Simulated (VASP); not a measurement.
# AlGaN2 (P3m1) in VASP: single point with r2SCAN

Aim: the single point of AlGaN2 with r2SCAN.

All numbers are computed with VASP 6.6.1; they aren't measurements. Logs are shortened: lines on timing, memory, paths and dates and some standing lists are left out, and cuts for length are marked.

## 1. The cell of the first run

The structure is trigonal, space group P3m1 (No. 156). The conventional cell has a = 3.145 Å, b = 3.145 Å, c = 5.097 Å, α = 90.00°, β = 90.00°, γ = 120.00°. Within 2.5 Å of Al (site symmetry 3m) lie 4 N at 1.89 to 1.90 Å. Within 2.5 Å of Ga (site symmetry 3m) lie 4 N at 1.88 to 2.14 Å. N (site symmetry 3m) has 3 Al at 1.90 Å and 1 Ga at 2.14 Å within 2.5 Å. Within 2.5 Å of N (site symmetry 3m) lie 3 Ga at 1.88 Å and 1 Al at 1.89 Å.

## 2. Single point, r2SCAN (all Ga atoms moved +0.175 Å, as atom 2 along Cartesian [0 0 1])

Input file POSCAR:

```
AlGaN2
1.0
    3.1452826441      0.0000000000      0.0000000000
   -1.5726413220      2.7238946719      0.0000000000
    0.0000000000      0.0000000000      5.0968937300
Al Ga N
1 1 2
Direct
    0.0000000000      0.0000000000      0.9992637700
    0.6666666667      0.3333333333      0.5315088478
    0.6666666667      0.3333333333      0.1118036400
    0.0000000000      0.0000000000      0.6281583900
```

Input file INCAR.step1:

```
SYSTEM = AlGaN2
ALGO = Normal ; EDIFF = 1E-5
ENCUT = 660 ; GGA = PE
GGA_COMPAT = .False. ; ISMEAR = 0
LASPH = .True. ; LCHARG = .False.
LREAL = .False. ; LWAVE = .True.
NBANDS = 21 ; NELM = 120
PREC = Accurate ; SIGMA = 0.05
```

Input file INCAR.step2:

```
SYSTEM = AlGaN2
ALGO = Normal ; EDIFF = 1E-6
ENCUT = 660 ; GGA_COMPAT = .False.
ISIF = 2 ; ISMEAR = 0
ISTART = 1 ; LASPH = .True.
LCHARG = .False. ; LMIXTAU = .True.
LREAL = .False. ; LWAVE = .False.
METAGGA = R2SCAN ; NBANDS = 21
NELM = 120 ; PREC = Accurate
SIGMA = 0.05
```

Input file KPOINTS:

```
k-points
0
Gamma
  12 12 6
  0 0 0
```

Potentials or basis: VASP PAW PBE potentials, release 64 (Al, Ga_d, N).

Started as:

```bash
$ cat potpaw_PBE.64/Al/POTCAR potpaw_PBE.64/Ga_d/POTCAR potpaw_PBE.64/N/POTCAR > POTCAR
$ cp INCAR.step1 INCAR
$ mpirun -np 1 vasp_std > vasp.out
$ cp INCAR.step2 INCAR
$ mpirun -np 1 vasp_std > vasp.out
```

OUTCAR:

```text
SYSTEM = AlGaN2
   EDIFF = 1E-6
   ENCUT = 660
   ISIF = 2
   ISMEAR = 0
   ISTART = 1
   LASPH = .True.
   LREAL = .False.
   METAGGA = R2SCAN
   NELM = 120
   PREC = Accurate

 ion  position               nearest neighbor table
   1  0.000  0.000  0.999-   4 1.89   3 1.90   3 1.90   3 1.90   2 3.00   2 3.00   2 3.00
   2  0.667  0.333  0.532-   4 1.88   4 1.88   4 1.88   3 2.14   1 3.00   1 3.00   1 3.00
   3  0.667  0.333  0.112-   1 1.90   1 1.90   1 1.90   2 2.14
   4  0.000  0.000  0.628-   2 1.88   2 1.88   2 1.88   1 1.89

  LATTYP: Found a hexagonal cell.
 ALAT       =     3.1452826441
 C/A-ratio  =     1.6204883016

  Lattice vectors:

 A1 = (   3.1452826441,   0.0000000000,   0.0000000000)
 A2 = (  -1.5726413220,   2.7238946719,   0.0000000000)
 A3 = (   0.0000000000,   0.0000000000,   5.0968937300)

Analysis of symmetry for initial positions (statically):
=====================================================================
 Subroutine PRICEL returns:
 Original cell was already a primitive cell.

 Routine SETGRP: Setting up the symmetry group for a
 hexagonal supercell.

 Subroutine GETGRP returns: Found  6 space group operations
 (whereof  6 operations were pure point group operations)
 out of a pool of 24 trial point group operations.

The static configuration has the point symmetry C_3v.

Analysis of symmetry for dynamics (positions and initial velocities):
=====================================================================
 Subroutine PRICEL returns:
 Original cell was already a primitive cell.

 Routine SETGRP: Setting up the symmetry group for a
 hexagonal supercell.

 Subroutine GETGRP returns: Found  6 space group operations
 (whereof  6 operations were pure point group operations)
 out of a pool of 24 trial point group operations.

The dynamic configuration has the point symmetry C_3v.

 Subroutine INISYM returns: Found  6 space group operations
 (whereof  6 operations are pure point group operations),
 and found     1 'primitive' translations

----------------------------------------------------------------------------------------

                                     Primitive cell

  volume of cell :      43.6672

  direct lattice vectors                    reciprocal lattice vectors
     3.145282644  0.000000000  0.000000000     0.317936451  0.183560695  0.000000000
    -1.572641322  2.723894672  0.000000000     0.000000000  0.367121391  0.000000000
     0.000000000  0.000000000  5.096893730     0.000000000  0.000000000  0.196197930

  length of vectors
     3.145282644  3.145282644  5.096893730     0.367121391  0.367121391  0.196197930

  position of ions in fractional coordinates (direct lattice)
     0.000000000  0.000000000  0.999263770
     0.666666667  0.333333333  0.531508848
     0.666666667  0.333333333  0.111803640
     0.000000000  0.000000000  0.628158390

  ion indices of the primitive-cell ions
   primitive index   ion index
                 1           1
                 2           2
                 3           3
                 4           4

----------------------------------------------------------------------------------------

 KPOINTS: k-points

Automatic generation of k-mesh.
 Grid dimensions read from file:
 generate k-points for:   12   12    6

 Generating k-lattice:

  Cartesian coordinates                     Fractional coordinates (reciprocal lattice)
     0.026494704  0.015296725  0.000000000     0.083333333  0.000000000  0.000000000
     0.000000000  0.030593449  0.000000000     0.000000000  0.083333333  0.000000000
     0.000000000  0.000000000  0.032699655     0.000000000  0.000000000  0.166666667

  Length of vectors
     0.030593449  0.030593449  0.032699655

  Shift w.r.t. Gamma in fractional coordinates (k-lattice)
     0.000000000  0.000000000  0.000000000

 Subroutine IBZKPT returns following result:
 ===========================================

 Found    100 irreducible k-points:

 Following reciprocal coordinates:
            Coordinates               Weight
  0.000000  0.000000  0.000000      1.000000
  0.083333  0.000000  0.000000      6.000000
  0.166667  0.000000  0.000000      6.000000
  0.250000  0.000000  0.000000      6.000000
  0.333333  0.000000  0.000000      6.000000
  0.416667  0.000000  0.000000      6.000000
[... 16 lines left out ...]
  0.166667  0.000000  0.166667      6.000000
  0.000000  0.166667  0.166667      6.000000
 [... further k-points ...]
   k-points           NKPTS =    100   k-points in BZ     NKDIM =    100   number of bands    NBANDS=     21
   number of dos      NEDOS =    301   number of ions     NIONS =      4
   total plane-waves  NPLWV =  37632
   dimension x,y,z NGX =    28 NGY =   28 NGZ =   48
   dimension x,y,z NGXF=    56 NGYF=   56 NGZF=   96
   ions per type =               1   1   2
   NGX,Y,Z   is equivalent  to a cutoff of  14.80, 14.80, 15.66 a.u.
   NGXF,Y,Z  is equivalent  to a cutoff of  29.60, 29.60, 31.31 a.u.
 SYSTEM =  AlGaN2
   PREC   = accura    normal or accurate (medium, high low for compatibility)
   ISTART =      1    job   : 0-new  1-cont  2-samecut
   ICHARG =      0    charge: 1-file 2-atom 10-const
   ISPIN  =      1    spin polarized calculation?
   LNONCOLLINEAR =      F non collinear calculations
   LSORBIT =      F    spin-orbit coupling
   LASPH  =      T    aspherical Exc in radial PAW
   ENCUT  =  660.0 eV  48.51 Ry    6.96 a.u.   6.59  6.59 10.68*2*pi/ulx,y,z
   NELM   =    120;   NELMIN=  2; NELMDL=  0     # of ELM steps
   EDIFF  = 0.1E-05   stopping-criterion for ELM
   LREAL  =      F    real-space projection
   EDIFFG = 0.1E-04   stopping-criterion for IOM
   NSW    =      0    number of steps for IOM
   IBRION =     -1    ionic relax: 0-MD 1-quasi-New 2-CG
   NFREE  =      0    steps in history (QN), initial steepest desc. (CG)
   ISIF   =      2    stress and relaxation
   ISYM   =      2    0-nonsym 1-usesym 2-fastsym
   POTIM  = 0.5000    time-step for ionic-motion
   TEBEG  =    0.0;   TEEND  =   0.0 temperature during run
   PSTRESS=    0.0 pullay stress
   NELECT =      26.0000    total number of electrons
   NUPDOWN=      -1.0000    fix difference up-down
   EMIN   =  10.00;   EMAX   =-10.00  energy-range for DOS
   EFERMI =   0.00;   METHOD = LEGACY
   ISMEAR =     0;   SIGMA  =   0.05  broadening in eV -4-tet -1-fermi 0-gaus
   EFERMI_NEDOS =   21; number of points for ismear=-14 and -15
   IALGO  =     38    algorithm
   IMIX   =      4    mixing-type and parameters
     AMIX     =   0.40;   BMIX     =  1.00
     AMIX_MAG =   1.60;   BMIX_MAG =  1.00
  volume/ion in A,a.u.               =      10.92        73.67
  Fermi-wavevector in a.u.,A,eV,Ry     =   1.377254  2.602633 25.807925  1.896829
  Thomas-Fermi vector in A             =   2.502424
   LORBIT       =      0    0 simple, 1 ext, 2 COOP (PROOUT), +10 PAW based schemes
   METAGGA = R2SCAN    functional components
   LHFCALC =     F    Hartree Fock is set to
   AEXX    =    0.0000 exact exchange contribution
   IVDW    =     0    specifies the selected vdW correction
   LEPSILON=     F    determine dielectric tensor
   LRPA    =     F    only Hartree local field effects (RPA)
 non-spin polarized calculation
 Gauss-broadening in eV      SIGMA  =   0.05
  energy-cutoff  :      660.00
  volume of cell :       43.67
 maximum number of plane-waves:      1719
 NGX is ok and might be reduce to    28
   NGX = 13   NGY = 13   NGZ = 21

 number of electron      26.0000000 magnetization

 Free energy of the ion-electron system (eV)
  ---------------------------------------------------
  ext. energy  EPLUGINS =         0.00000000
  ---------------------------------------------------
  free energy    TOTEN  =       -40.84723147 eV

  energy without entropy =      -40.84723147  energy(sigma->0) =      -40.84723147

 E-fermi :   5.7233     XC(G=0): -12.0478

 val. band max:        5.5136792710   @ k =   0.0000   0.0000   0.0000
 cond. band min:       8.6822718407   @ k =   0.0000   0.0000   0.0000
 fundamental gap:      3.1685925697
 Fermi energy:         5.7233217307

 k-point     1 :       0.0000    0.0000    0.0000
  band No.  band energies     occupation
      1     -11.4004      2.00000
      2      -9.3502      2.00000
      3      -8.3733      2.00000
      4      -8.3733      2.00000
      5      -7.9941      2.00000
      6      -7.9941      2.00000
[... 13 lines left out ...]
     20      18.7884      0.00000
     21      18.7884      0.00000

 k-point     2 :       0.0833    0.0000    0.0000
  band No.  band energies     occupation
      1     -11.3315      2.00000
      2      -9.3085      2.00000
      3      -8.3614      2.00000
      4      -8.3561      2.00000
      5      -8.0059      2.00000
      6      -7.9944      2.00000
[... 13 lines left out ...]
     20      18.7483      0.00000
     21      18.9615      0.00000

 k-point     3 :       0.1667    0.0000    0.0000
  band No.  band energies     occupation
      1     -11.1433      2.00000
      2      -9.1898      2.00000
      3      -8.3164      2.00000
      4      -8.3097      2.00000
      5      -8.0333      2.00000
      6      -7.9937      2.00000
[... 13 lines left out ...]
     20      18.3730      0.00000
     21      19.1855      0.00000
[... 457 lines left out ...]
 k-point    23 :       0.1667    0.0000    0.1667
  band No.  band energies     occupation
      1     -11.1069      2.00000
      2      -9.1653      2.00000
      3      -8.3193      2.00000
      4      -8.3097      2.00000
      5      -8.0328      2.00000
      6      -7.9941      2.00000
[... 13 lines left out ...]
     20      18.4831      0.00000
     21      19.0314      0.00000

 k-point    24 :       0.0000    0.1667    0.1667
  band No.  band energies     occupation
      1     -11.1075      2.00000
      2      -9.1636      2.00000
      3      -8.3125      2.00000
      4      -8.3099      2.00000
      5      -8.0375      2.00000
      6      -7.9940      2.00000
[... 13 lines left out ...]
     20      18.2045      0.00000
     21      19.1069      0.00000

 [... further k-points ...]

------------------------ aborting loop because EDIFF is reached ----------------------------------------

  FORCE on cell =-STRESS in cart. coord.  units (eV):
  Direction    XX          YY          ZZ          XY          YZ          ZX
  --------------------------------------------------------------------------------------
  -------------------------------------------------------------------------------------
  Total        1.3148961      1.3148961     -0.9483621      0.0000000     -0.0000000     -0.0000000
  in kB       48.2443509     48.2443509    -34.7959921      0.0000000     -0.0000000     -0.0000000
  external PRESSURE =      20.5642365 kB  Pullay stress =       0.0000000 kB

 VOLUME and BASIS-vectors are now :
 -----------------------------------------------------------------------------
  energy-cutoff  :      660.00
  volume of cell :       43.67
      direct lattice vectors                 reciprocal lattice vectors
     3.145282644  0.000000000  0.000000000     0.317936451  0.183560695  0.000000000
    -1.572641322  2.723894672  0.000000000     0.000000000  0.367121391  0.000000000
     0.000000000  0.000000000  5.096893730     0.000000000  0.000000000  0.196197930

 POSITION                                       TOTAL-FORCE (eV/Angst)
 -----------------------------------------------------------------------------------
      0.00000      0.00000      5.09314         0.000000      0.000000      1.470026
      1.57264      0.90796      2.70904         0.000000     -0.000000     -2.623823
      1.57264      0.90796      0.56985        -0.000000      0.000000      0.299852
      0.00000      0.00000      3.20166        -0.000000      0.000000      0.853945
 -----------------------------------------------------------------------------------
    total drift:                               -0.000002      0.000000      0.004798

  FREE ENERGIE OF THE ION-ELECTRON SYSTEM (eV)
  ---------------------------------------------------
  free  energy   TOTEN  =       -40.8472314697 eV

  energy  without entropy=      -40.8472314697  energy(sigma->0) =      -40.84723147
```

Wall time 4.5 min (1 thread of Intel Xeon 8481C, shared host); peak memory 0.29 GiB.

Results:

```
Free energy            : -40.8472 eV
Pressure               : 2.1 GPa
Largest force          : 2.624 eV/Å
Band gap on the k mesh : 3.17 eV
```

Forces on the atoms (eV/Å):
```
Al   0.000  0.000  1.470
Ga   0.000  0.000 -2.624
N    0.000  0.000  0.300
N    0.000  0.000  0.854
```

Stress tensor (GPa, compression positive):
```
 4.82  0.00  0.00
 0.00  4.82  0.00
 0.00  0.00 -3.48
```

Levels at points of the mesh, in eV from the valence-band top:
```csv
k point,band 11,band 12,band 13,band 14,band 15,band 16
"(0.00, 0.00, 0.00)",-0.22,-0.22,0.00,3.17,6.42,10.44
"(0.50, 0.00, 0.00)",-2.81,-1.85,-0.94,5.63,6.49,7.67
"(0.00, 0.00, 0.50)",-0.82,-0.47,-0.47,5.12,6.70,9.33
"(0.50, 0.00, 0.50)",-2.07,-1.35,-0.99,5.08,5.56,8.47
```

Caveat: the cell differs from its parent crystal (all Ga atoms moved +0.175 Å, as atom 2 along Cartesian [0 0 1]); the stress differs along the axes, from -3 to 5 GPa; the PAW data sets were made with another functional, which shifts forces and pressure a little. A k mesh can miss the band edges.
